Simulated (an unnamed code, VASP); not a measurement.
Zr2O: VASP beside the unnamed code

The input POSCAR:

```
Zr2O
1.0
    4.4580671778      0.0000000000      0.0000000000
    0.0000000000      4.4580671778      0.0000000000
    0.0000000000      0.0000000000      4.4580671778
Zr O
4 2
Direct
    0.2500000000      0.2500000000      0.7500000000
    0.7500000000      0.2500000000      0.2500000000
    0.2500000000      0.7500000000      0.2500000000
    0.7500000000      0.7500000000      0.7500000000
    0.0000000000      0.0000000000      0.0000000000
    0.5000000000      0.5000000000      0.5000000000
```

File INCAR.step1:

```
PREC = Accurate
ENCUT = 520
ISMEAR = 0
SIGMA = 0.15
LREAL = False
LASPH = True
NELM = 100
NBANDS = 39
GGA = PE
ALGO = Normal
EDIFF = 1E-4
LWAVE = True
LCHARG = False
```

INCAR.step2

```
PREC = Accurate
ENCUT = 520
EDIFF = 1E-6
ISMEAR = 0
SIGMA = 0.15
LREAL = False
LASPH = True
NELM = 100
ALGO = Normal
ISIF = 2
LWAVE = False
LCHARG = False
METAGGA = R2SCAN
LMIXTAU = True
NBANDS = 39
ISTART = 1
```

File KPOINTS:

```
Automatic mesh
0
Gamma
  10 10 10
```

Input for the unnamed code:

```yaml
crystal:
  lattice:
    - [4.4580671778, 0.0, 0.0]
    - [0.0, 4.4580671778, 0.0]
    - [0.0, 0.0, 4.4580671778]
  atoms:
    - { symbol: Zr, position: [0.25, 0.25, 0.75] }
    - { symbol: Zr, position: [0.75, 0.25, 0.25] }
    - { symbol: Zr, position: [0.25, 0.75, 0.25] }
    - { symbol: Zr, position: [0.75, 0.75, 0.75] }
    - { symbol: O, position: [0.0, 0.0, 0.0] }
    - { symbol: O, position: [0.5, 0.5, 0.5] }
basis:
  ecutwfc: 500
kpoints:
  mp_grid: { grid: [10, 10, 10] }
hamiltonian:
  xc: r2scan
scf:
  occupations: { method: gaussian, width: 0.15 }
output:
  forces: true
  stress: true
  eigenvalues: true
```

Change from the starting cell: strain -0.080 along x and y, -0.080 along z, atoms carried along.

Alike in both runs: task single point; functional r2SCAN; k mesh 10 × 10 × 10; occupations gaussian, width 0.15 eV; no spin polarisation.

|  | VASP | unnamed code |
| --- | --- | --- |
| version | VASP 6.6.1 | unnamed code |
| potentials or method | VASP PAW PBE potentials, release 64 (Zr_sv, O) | scalar-relativistic, plane waves, PAW |
| plane-wave cutoff (eV) | 520 | 500 |
| valence electrons in the cell | 60 | 60 |

```tsv
	VASP	unnamed code	unnamed code less VASP
gap on the k mesh at the Fermi level (eV)	none	none	-
pressure (GPa)	56.9	56.3	-0.62
```

VASP's potentials were made for PBE, not for r2SCAN. A gap of «none» marks a metal or a gap that the smearing closes. Both programs put the cell under a high pressure, so it lies far from rest at this level.

How long it took:

|  | VASP | unnamed code |
| --- | --- | --- |
| wall time | not given | 6.5 s |
| run on | 1 core | 2 threads |
| processor | Intel Xeon 8259CL | Intel Xeon 6975P-C (Granite Rapids) |
| launch command | `mpirun -np 1 vasp_std > vasp.out` | `dft run input.yaml --threads 2 --pin off --max-ram 5120MiB --backend cpu --events-out ev --progress --plain --runs-dir out` |

Each run was timed once on a shared host, so it is rough. A time includes anything else that the run computed. The unnamed code was a development build.
